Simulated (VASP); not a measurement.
# B2C (P6_3/mmc) in VASP: single point with PBE

Aim: the single point of B2C with PBE.

Program: VASP 6.6.1. These are calculated values, not measurements. Logs are shortened: lines on timing, memory, paths and dates and some standing lists are left out, and cuts for length are marked.

### 1 The cell of the first run

Symmetry: P6_3/mmc, No. 194, hexagonal system. The conventional cell has a = 2.578 Å, b = 2.578 Å, c = 6.546 Å, α = 90.00°, β = 90.00°, γ = 120.00°. Within 2.2 Å of B (site symmetry 3m) lie 4 B at 1.65 to 2.20 Å and 3 C at 1.70 Å. Within 2.3 Å of C (site symmetry -6m2) lie 6 B at 1.70 Å.

### 2 Single point, PBE

Contents of INCAR:

```
SYSTEM = B2C
ALGO = Normal
EDIFF = 1E-6
ENCUT = 600
GGA = PE
GGA_COMPAT = .FALSE.
ISIF = 2
ISMEAR = 0
LASPH = .TRUE.
LCHARG = .FALSE.
LREAL = .FALSE.
LWAVE = .FALSE.
NBANDS = 19
NELM = 120
PREC = Accurate
SIGMA = 0.1
```

Contents of KPOINTS:

```
k-points
0
G
  6 6 4
  0 0 0
```

Contents of POSCAR:

```
B2C
1.0
    2.5777042125      0.0000000000      0.0000000000
   -1.2888521063      2.2323573314      0.0000000000
    0.0000000000      0.0000000000      6.5459309785
B C
4 2
Direct
    0.3333333333      0.6666666667      0.3763218783
    0.6666666667      0.3333333333      0.8763218783
    0.3333333333      0.6666666667      0.1236781217
    0.6666666667      0.3333333333      0.6236781217
    0.0000000000      0.0000000000      0.2500000000
    0.0000000000      0.0000000000      0.7500000000
```

Potentials or basis: VASP PAW PBE potentials, release 64 (B, C).

Launch:

```sh
cat potpaw_PBE.64/B/POTCAR potpaw_PBE.64/C/POTCAR > POTCAR
mpirun -np 1 vasp_std > vasp.out
```

OUTCAR:

```text
SYSTEM = B2C
   EDIFF = 1E-6
   ENCUT = 600
   GGA = PE
   ISIF = 2
   ISMEAR = 0
   LASPH = .TRUE.
   LREAL = .FALSE.
   NELM = 120
   PREC = Accurate

 ion  position               nearest neighbor table
   1  0.333  0.667  0.376-   3 1.65   5 1.70   5 1.70   5 1.70
   2  0.667  0.333  0.876-   4 1.65   6 1.70   6 1.70   6 1.70
   3  0.333  0.667  0.124-   1 1.65   5 1.70   5 1.70   5 1.70
   4  0.667  0.333  0.624-   2 1.65   6 1.70   6 1.70   6 1.70
   5  0.000  0.000  0.250-   1 1.70   3 1.70   1 1.70   3 1.70   1 1.70   3 1.70
   6  0.000  0.000  0.750-   2 1.70   4 1.70   2 1.70   4 1.70   2 1.70   4 1.70

  LATTYP: Found a hexagonal cell.
 ALAT       =     2.5777042125
 C/A-ratio  =     2.5394422474

  Lattice vectors:

 A1 = (   2.5777042125,   0.0000000000,   0.0000000000)
 A2 = (  -1.2888521063,   2.2323573314,   0.0000000000)
 A3 = (   0.0000000000,   0.0000000000,   6.5459309785)

Analysis of symmetry for initial positions (statically):
=====================================================================
 Subroutine PRICEL returns:
 Original cell was already a primitive cell.

 Routine SETGRP: Setting up the symmetry group for a
 hexagonal supercell.

 Subroutine GETGRP returns: Found 24 space group operations
 (whereof 12 operations were pure point group operations)
 out of a pool of 24 trial point group operations.

The static configuration has the point symmetry D_3d.
 The point group associated with its full space group is D_6h.

Analysis of symmetry for dynamics (positions and initial velocities):
=====================================================================
 Subroutine PRICEL returns:
 Original cell was already a primitive cell.

 Routine SETGRP: Setting up the symmetry group for a
 hexagonal supercell.

 Subroutine GETGRP returns: Found 24 space group operations
 (whereof 12 operations were pure point group operations)
 out of a pool of 24 trial point group operations.

The dynamic configuration has the point symmetry D_3d.
 The point group associated with its full space group is D_6h.

 Subroutine INISYM returns: Found 24 space group operations
 (whereof 12 operations are pure point group operations),
 and found     1 'primitive' translations

----------------------------------------------------------------------------------------

                                     Primitive cell

  volume of cell :      37.6676

  direct lattice vectors                    reciprocal lattice vectors
     2.577704213  0.000000000  0.000000000     0.387942106  0.223978479  0.000000000
    -1.288852106  2.232357331  0.000000000     0.000000000  0.447956958  0.000000000
     0.000000000  0.000000000  6.545930979     0.000000000  0.000000000  0.152766658

  length of vectors
     2.577704213  2.577704212  6.545930979     0.447956958  0.447956958  0.152766658

  position of ions in fractional coordinates (direct lattice)
     0.333333333  0.666666667  0.376321878
     0.666666667  0.333333333  0.876321878
     0.333333333  0.666666667  0.123678122
     0.666666667  0.333333333  0.623678122
     0.000000000  0.000000000  0.250000000
     0.000000000  0.000000000  0.750000000

  ion indices of the primitive-cell ions
   primitive index   ion index
                 1           1
                 2           2
                 3           3
                 4           4
                 5           5
                 6           6

----------------------------------------------------------------------------------------

 KPOINTS: k-points

Automatic generation of k-mesh.
 Grid dimensions read from file:
 generate k-points for:    6    6    4

 Generating k-lattice:

  Cartesian coordinates                     Fractional coordinates (reciprocal lattice)
     0.064657018  0.037329747  0.000000000     0.166666667  0.000000000  0.000000000
     0.000000000  0.074659493  0.000000000     0.000000000  0.166666667  0.000000000
     0.000000000  0.000000000  0.038191665     0.000000000  0.000000000  0.250000000

  Length of vectors
     0.074659493  0.074659493  0.038191665

  Shift w.r.t. Gamma in fractional coordinates (k-lattice)
     0.000000000  0.000000000  0.000000000

 Subroutine IBZKPT returns following result:
 ===========================================

 Found     21 irreducible k-points:

 Following reciprocal coordinates:
            Coordinates               Weight
  0.000000  0.000000  0.000000      1.000000
  0.166667  0.000000  0.000000      6.000000
  0.333333  0.000000  0.000000      6.000000
  0.500000  0.000000  0.000000      3.000000
  0.166667  0.166667  0.000000      6.000000
  0.333333  0.166667  0.000000     12.000000
[... 13 lines left out ...]
  0.333333  0.166667  0.500000     12.000000
  0.333333  0.333333  0.500000      2.000000
   k-points           NKPTS =     21   k-points in BZ     NKDIM =     21   number of bands    NBANDS=     19
   number of dos      NEDOS =    301   number of ions     NIONS =      6
   total plane-waves  NPLWV =  31104
   dimension x,y,z NGX =    24 NGY =   24 NGZ =   54
   dimension x,y,z NGXF=    48 NGYF=   48 NGZF=  108
   ions per type =               4   2
   NGX,Y,Z   is equivalent  to a cutoff of  15.48, 15.48, 13.71 a.u.
   NGXF,Y,Z  is equivalent  to a cutoff of  30.96, 30.96, 27.43 a.u.
 SYSTEM =  B2C
   PREC   = accura    normal or accurate (medium, high low for compatibility)
   ISTART =      0    job   : 0-new  1-cont  2-samecut
   ICHARG =      2    charge: 1-file 2-atom 10-const
   ISPIN  =      1    spin polarized calculation?
   LNONCOLLINEAR =      F non collinear calculations
   LSORBIT =      F    spin-orbit coupling
   LASPH  =      T    aspherical Exc in radial PAW
   ENCUT  =  600.0 eV  44.10 Ry    6.64 a.u.   5.15  5.15 13.07*2*pi/ulx,y,z
   NELM   =    120;   NELMIN=  2; NELMDL= -5     # of ELM steps
   EDIFF  = 0.1E-05   stopping-criterion for ELM
   LREAL  =      F    real-space projection
   EDIFFG = 0.1E-04   stopping-criterion for IOM
   NSW    =      0    number of steps for IOM
   IBRION =     -1    ionic relax: 0-MD 1-quasi-New 2-CG
   NFREE  =      0    steps in history (QN), initial steepest desc. (CG)
   ISIF   =      2    stress and relaxation
   ISYM   =      2    0-nonsym 1-usesym 2-fastsym
   POTIM  = 0.5000    time-step for ionic-motion
   TEBEG  =    0.0;   TEEND  =   0.0 temperature during run
   PSTRESS=    0.0 pullay stress
   NELECT =      20.0000    total number of electrons
   NUPDOWN=      -1.0000    fix difference up-down
   EMIN   =  10.00;   EMAX   =-10.00  energy-range for DOS
   EFERMI =   0.00;   METHOD = LEGACY
   ISMEAR =     0;   SIGMA  =   0.10  broadening in eV -4-tet -1-fermi 0-gaus
   EFERMI_NEDOS =   21; number of points for ismear=-14 and -15
   IALGO  =     38    algorithm
   IMIX   =      4    mixing-type and parameters
     AMIX     =   0.40;   BMIX     =  1.00
     AMIX_MAG =   1.60;   BMIX_MAG =  1.00
  volume/ion in A,a.u.               =       6.28        42.37
  Fermi-wavevector in a.u.,A,eV,Ry     =   1.325650  2.505115 23.910157  1.757347
  Thomas-Fermi vector in A             =   2.455095
   LORBIT       =      0    0 simple, 1 ext, 2 COOP (PROOUT), +10 PAW based schemes
   GGA     = PE    functional components
   LHFCALC =     F    Hartree Fock is set to
   AEXX    =    0.0000 exact exchange contribution
   IVDW    =     0    specifies the selected vdW correction
   LEPSILON=     F    determine dielectric tensor
   LRPA    =     F    only Hartree local field effects (RPA)
 non-spin polarized calculation
 Gauss-broadening in eV      SIGMA  =   0.10
  energy-cutoff  :      600.00
  volume of cell :       37.67
 maximum number of plane-waves:      1286
 NGX is ok and might be reduce to    24
   NGX = 11   NGY = 11   NGZ = 27

 number of electron      20.0000000 magnetization

 Free energy of the ion-electron system (eV)
  ---------------------------------------------------
  ext. energy  EPLUGINS =         0.00000000
  ---------------------------------------------------
  free energy    TOTEN  =       -40.04246260 eV

  energy without entropy =      -40.03755430  energy(sigma->0) =      -40.04000845

 E-fermi :   8.5498     XC(G=0): -12.6503

 val. band max:        8.4845035029   @ k =   0.1667   0.1667   0.0000
 cond. band min:       8.9460729295   @ k =   0.3333   0.1667   0.2500
 fundamental gap:      0.4615694267
 Fermi energy:         8.5497853144

 k-point     1 :       0.0000    0.0000    0.0000
  band No.  band energies     occupation
      1     -10.7669      2.00000
      2      -9.7779      2.00000
      3      -4.3842      2.00000
      4       1.3354      2.00000
      5       2.1264      2.00000
      6       7.5052      2.00000
[... 11 lines left out ...]
     18      17.2786      0.00000
     19      17.6619      0.00000

 k-point     2 :       0.1667    0.0000    0.0000
  band No.  band energies     occupation
      1     -10.1177      2.00000
      2      -9.1425      2.00000
      3      -3.7144      2.00000
      4       1.8251      2.00000
      5       2.5784      2.00000
      6       4.3939      2.00000
[... 11 lines left out ...]
     18      17.7495      0.00000
     19      18.7066      0.00000

 k-point     3 :       0.3333    0.0000    0.0000
  band No.  band energies     occupation
      1      -8.1944      2.00000
      2      -7.2629      2.00000
      3      -1.7480      2.00000
      4      -0.5550      2.00000
      5       0.0088      2.00000
      6       3.6939      2.00000
[... 11 lines left out ...]
     18      19.0552      0.00000
     19      20.9162      0.00000

 k-point     4 :       0.5000    0.0000    0.0000
  band No.  band energies     occupation
      1      -5.6200      2.00000
      2      -4.8948      2.00000
      3      -3.9467      2.00000
      4      -3.5700      2.00000
      5       0.6321      2.00000
      6       2.7048      2.00000
[... 341 lines left out ...]
     18      17.7331      0.00000
     19      20.4355      0.00000

 k-point    20 :       0.3333    0.1667    0.5000
  band No.  band energies     occupation
      1      -5.9574      2.00000
      2      -5.9574      2.00000
      3      -2.1055      2.00000
      4      -2.1055      2.00000
      5       1.4907      2.00000
      6       1.4907      2.00000
[... 11 lines left out ...]
     18      18.7749      0.00000
     19      20.8621      0.00000

 k-point    21 :       0.3333    0.3333    0.5000
  band No.  band energies     occupation
      1      -3.7341      2.00000
      2      -3.7341      2.00000
      3      -3.1003      2.00000
      4      -3.1003      2.00000
      5      -0.9300      2.00000
      6      -0.9300      2.00000
[... 11 lines left out ...]
     18      19.1764      0.00000
     19      21.0730      0.00000

------------------------ aborting loop because EDIFF is reached ----------------------------------------

  FORCE on cell =-STRESS in cart. coord.  units (eV):
  Direction    XX          YY          ZZ          XY          YZ          ZX
  --------------------------------------------------------------------------------------
  -------------------------------------------------------------------------------------
  Total        0.0024132      0.0024132      0.0409441     -0.0000000      0.0000000      0.0000000
  in kB        0.1026463      0.1026463      1.7415417     -0.0000000      0.0000000      0.0000000
  external PRESSURE =       0.6489448 kB  Pullay stress =       0.0000000 kB

 VOLUME and BASIS-vectors are now :
 -----------------------------------------------------------------------------
  energy-cutoff  :      600.00
  volume of cell :       37.67
      direct lattice vectors                 reciprocal lattice vectors
     2.577704213  0.000000000  0.000000000     0.387942106  0.223978479  0.000000000
    -1.288852106  2.232357331  0.000000000     0.000000000  0.447956958  0.000000000
     0.000000000  0.000000000  6.545930979     0.000000000  0.000000000  0.152766658

 POSITION                                       TOTAL-FORCE (eV/Angst)
 -----------------------------------------------------------------------------------
     -0.00000      1.48824      2.46338         0.000000     -0.000000      0.025026
      1.28885      0.74412      5.73634         0.000000      0.000000      0.025026
     -0.00000      1.48824      0.80959         0.000000     -0.000000     -0.025026
      1.28885      0.74412      4.08255        -0.000000      0.000000     -0.025026
      0.00000      0.00000      1.63648        -0.000000      0.000000     -0.000000
      0.00000      0.00000      4.90945         0.000000     -0.000000     -0.000000
 -----------------------------------------------------------------------------------
    total drift:                               -0.000000      0.000000      0.000000

  FREE ENERGIE OF THE ION-ELECTRON SYSTEM (eV)
  ---------------------------------------------------
  free  energy   TOTEN  =       -40.0424626009 eV

  energy  without entropy=      -40.0375543014  energy(sigma->0) =      -40.04000845
```

Wall time 17 s (1 thread of Intel Xeon (Emerald Rapids), shared host); peak memory 0.17 GiB.

What came out:

| Property | Result |
| --- | --- |
| Free energy | -40.0425 eV |
| Pressure | 0.1 GPa |
| Largest force | 0.025 eV/Å |
| Band gap on the k mesh | zero (bands 10 and 11 overlap by 3.66 eV) |

Forces in eV/Å, atoms in the order of the input:
```
B    0.000  0.000  0.025
B    0.000  0.000  0.025
B    0.000  0.000 -0.025
B    0.000  0.000 -0.025
C    0.000  0.000  0.000
C    0.000  0.000  0.000
```

Caveat: the k points lie up to 0.47 Å⁻¹ apart, too coarse for converged energies and pressures of a metal.

The gap in the log of VASP goes by the Fermi energy; the results here count the filled bands.